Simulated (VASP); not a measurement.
Input of a VASP 6.6.1 run:

File INCAR:

```
PREC     = Accurate       # precision mode
ENCUT    = 600            # plane-wave cutoff, eV
EDIFF    = 1E-6           # SCF threshold, eV
ISMEAR   = 0              # smearing method
SIGMA    = 0.2            # smearing width, eV
LREAL    = False          # projectors in reciprocal space
LASPH    = True           # aspherical terms in the spheres
NELM     = 120            # most SCF steps
ALGO     = Normal         # electronic algorithm
ISIF     = 2              # what is computed and relaxed
LWAVE    = False          # write WAVECAR
LCHARG   = False          # write CHGCAR
GGA      = PE             # functional
NBANDS   = 34             # bands
GGA_COMPAT= False
```

KPOINTS

```
Automatic mesh
0
Gamma
  5 5 2
```

Contents of POSCAR:

```
TaMo2C3
1.0
    3.2291922813      0.0000000000      0.0000000000
   -1.6145961407      2.7965625493      0.0000000000
    0.0000000000      0.0000000000      8.2309493414
Ta Mo C
1 2 3
Direct
    0.0000000000      0.0000000000      0.0000000000
    0.6666666667      0.3333333333      0.7568734923
    0.6666666667      0.3333333333      0.2431265077
    0.0000000000      0.0000000000      0.5000000000
    0.3333333333      0.6666666667      0.5000000000
    0.6666666667      0.3333333333      0.5000000000
```

Potentials or basis: VASP PAW PBE potentials, release 64 (Ta_pv, Mo_sv, C).

The run is started by

```console
$ cat potpaw_PBE.64/Ta_pv/POTCAR potpaw_PBE.64/Mo_sv/POTCAR potpaw_PBE.64/C/POTCAR > POTCAR
$ mpirun -np 1 vasp_std > vasp.out
```

Estimate the band gap on the k mesh.

zero (an odd number of electrons rules out a gap without spin polarisation).

What does it give for the largest force?

0.036 eV/Å.

Stress tensor (GPa, compression positive):
```
0.04 0.00 0.00
0.00 0.04 0.00
0.00 0.00 0.30
```

Caveat: the k points lie up to 0.45 Å⁻¹ apart, too coarse for converged energies and pressures of a metal; spin-orbit coupling is left out, which moves the levels of the heavy elements; an odd number of electrons without spin polarisation forces a metal; a magnetic or distorted state may lie lower.

Cost: the PBE single point behind this (6 atoms in its input) took 39 s of wall time on one MPI rank of Intel Xeon (Emerald Rapids). The host was shared with other jobs, which can slow a run.
